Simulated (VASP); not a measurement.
Input of a VASP 6.6.1 run:

INCAR

```
SYSTEM = Co
ALGO = Normal ; EDIFF = 1E-6
ENCUT = 520 ; GGA = PS
ISIF = 2 ; ISMEAR = -1
LASPH = .TRUE. ; LCHARG = .FALSE.
LREAL = .FALSE. ; LWAVE = .FALSE.
NBANDS = 20 ; NELM = 60
PREC = Accurate ; SIGMA = 0.1
```

File KPOINTS:

```
k-points
0
G
  11 11 15
  0 0 0
```

File POSCAR:

```
Co
1.0
    3.6940796426      0.0000000000      0.0000000000
   -1.8470398213      3.1991668141      0.0000000000
    0.0000000000      0.0000000000      2.2626222542
Co
3
Direct
    0.0000000000      1.0000000000      0.0000000000
    0.3333333333      0.6666666667      0.5000000000
    0.6666666667      0.3333333333      0.5000000000
```

Potentials or basis: VASP PAW PBE potentials, release 64 (Co).

Command:

```console
$ cat potpaw_PBE.64/Co/POTCAR > POTCAR
$ mpirun -np 1 vasp_std > vasp.out
```

(1) Estimate the band gap on the k mesh.

(2) Predict the pressure.

## Answers

(1) zero (an odd number of electrons rules out a gap without spin polarisation).

(2) 44.8 GPa.

Caveat: the cell stands under pressure; the PAW data sets were made with another functional, which shifts forces and pressure a little; the run has no spin polarisation.

The PBEsol single point behind this (3 atoms in its input) took 41 s of wall time on one MPI rank of Intel Xeon 6975P-C (Granite Rapids). The host was shared with other jobs, which can slow a run.
